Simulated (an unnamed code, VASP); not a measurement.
# YbSb3: VASP beside the unnamed code

File INCAR:

```
SYSTEM = YbSb3
ALGO = All
EDIFF = 1E-7
EDIFFG = -0.04
ENCUT = 690
GGA = PE
GGA_COMPAT = .False.
IBRION = 2
ISEARCH = 1
ISIF = 3
ISMEAR = 0
KPAR = 4
LASPH = .True.
LCHARG = .False.
LMAXMIX = 6
LREAL = .False.
LWAVE = .False.
NELM = 300
NELMIN = 4
NSW = 90
PREC = Accurate
SIGMA = 0.1
```

File KPOINTS:

```
k-points
0
Gamma
  4 4 4
  0 0 0
```

Contents of POSCAR:

```
YbSb3
1.0
    0.0000000000      3.9520081800      3.9520081800
    3.9520081800      0.0000000000      3.9520081800
    3.9520081800      3.9520081800      0.0000000000
Yb Sb
1 3
Direct
    0.5000000000      0.5000000000      0.5000000000
    0.2500000000      0.2500000000      0.2500000000
    0.7500000000      0.7500000000      0.7500000000
    0.0000000000      0.0000000000      0.0000000000
```

Input for the unnamed code:

```yaml
crystal:
  lattice:
    - [0.0, 3.95200818, 3.95200818]
    - [3.95200818, 0.0, 3.95200818]
    - [3.95200818, 3.95200818, 0.0]
  atoms:
    - { symbol: Yb, position: [0.5, 0.5, 0.5] }
    - { symbol: Sb, position: [0.25, 0.25, 0.25] }
    - { symbol: Sb, position: [0.75, 0.75, 0.75] }
    - { symbol: Sb, position: [0.0, 0.0, 0.0] }
basis:
  ecutwfc: 420
kpoints:
  mp_grid: { grid: [4, 4, 4] }
hamiltonian:
  xc: pbe
scf:
  occupations: { method: gaussian, width: 0.1 }
  lower_state_search: "off"
output:
  forces: true
  stress: true
  eigenvalues: true
relax:
  adjacent_minimum: "off"
  f_tol: 0.04
  max_steps: 70
  cell: { stress_tol: 0.4 }
```

Alike in both runs: task relaxation of cell and atoms; functional PBE; k mesh 4 × 4 × 4; occupations gaussian, width 0.1 eV; no spin polarisation.

```csv
,VASP,unnamed code
version,VASP 6.6.1,unnamed code
potentials or method,"VASP PAW PBE potentials, release 64 (Yb, Sb)","scalar-relativistic, plane waves, PAW"
plane-wave cutoff (eV),690,420
valence electrons in the cell,39,69
```

|  | VASP | unnamed code | unnamed code less VASP |
| --- | --- | --- | --- |
| gap on the k mesh at the Fermi level, each at its own relaxed structure (eV) | none | none | - |
| relaxed volume (Å³/atom) | 27.97 | 28.10 | +0.124 |
| relaxed length of the cell vector where the two differ most in proportion (Å) | 5.409 | 5.417 | +0.0080 |

A gap of «none» marks a metal or a gap that the smearing closes. VASP's potentials hold 39 valence electrons a cell and the unnamed code's 69, so a difference there can come from the potentials and not from the codes.

Spin-orbit coupling is off throughout.

Run times:

|  | VASP | unnamed code |
| --- | --- | --- |
| wall time | not given | 14 s |
| run on | 4 cores (one MPI rank each) | 1 thread |
| processor | Intel Xeon Platinum 8259CL (Skylake/Cascade Lake) | Arm Neoverse V1 |
| launch command | `mpirun -np 4 vasp_std > vasp.out` | `dft run input.yaml --threads 1 --pin off --max-ram 2048MiB --backend cpu --events-out ev --progress --plain --runs-dir out` |

Each run was timed once on a shared host, so it is rough. The unnamed code's time covers its whole relaxation, of 4 steps. The unnamed code was a development build.
